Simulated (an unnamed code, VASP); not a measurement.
# One calculation of CaTi4Pd3O12, two programs

```
Ca Ti Pd O
1.0
    -3.74890    3.74890    3.74890
     3.74890   -3.74890    3.74890
     3.74890    3.74890   -3.74890
Ca Ti Pd O
1 4 3 12
Direct
  0.00000 0.00000 0.00000
  0.50000 0.50000 0.50000
  0.00000 0.00000 0.50000
  0.50000 0.00000 0.00000
  0.00000 0.50000 0.00000
  0.00000 0.50000 0.50000
  0.50000 0.00000 0.50000
  0.50000 0.50000 0.00000
  0.17824 0.29436 0.47260
  0.82176 0.70564 0.52740
  0.82176 0.29436 0.11612
  0.17824 0.70564 0.88388
  0.47260 0.17824 0.29436
  0.52740 0.82176 0.70564
  0.11612 0.82176 0.29436
  0.88388 0.17824 0.70564
  0.29436 0.47260 0.17824
  0.70564 0.52740 0.82176
  0.29436 0.11612 0.82176
  0.70564 0.88388 0.17824
```

Alike in both runs: task electric field gradients; functional r2SCAN; k mesh 4 × 4 × 4; occupations fermi-dirac, width 0.02 eV; no spin polarisation.

|  | VASP | unnamed code |
| --- | --- | --- |
| version | VASP 6.6.1 | unnamed code |
| potentials or method | VASP PAW PBE potentials, release 64 (Ca_sv, Ti_sv, Pd, O) | plane-wave PAW, scalar-relativistic |
| plane-wave cutoff (eV) | 520 | 500 |
| valence electrons in the cell | 160 | 184 |

```csv
,VASP,unnamed code,unnamed code less VASP
gap on the k mesh at the Fermi level (eV),0.79,0.79,+0.004
pressure (GPa),0.5,-0.4,-0.94
rms of the force components (eV/Å),0.028,0.033,+0.0046
size of Vzz on the site where it differs most (V/Å²),184.9,216.8,+31.98
```

VASP's potentials were made for PBE, not for r2SCAN. Atom by atom the forces differ by 0.010 eV/Å (rms over components). VASP's potentials hold 160 valence electrons a cell and the unnamed code's 184, so a difference there can come from the potentials and not from the codes.

Run times:

|  | VASP | unnamed code |
| --- | --- | --- |
| wall time | not given | 42 s |
| run on | 1 core | 1 thread |
| processor | AMD EPYC 9R45 (Zen 5) | Arm Neoverse V1 |
| launch command | `mpirun -np 1 vasp_std > vasp.out` | `dft run input.yaml --threads 1 --pin off --max-ram 2560MiB --backend cpu --events-out ev --progress --plain --runs-dir out` |

Each run was timed once on a host shared with other jobs, which can slow it. A time includes anything else that the run computed. The unnamed code was a development build.
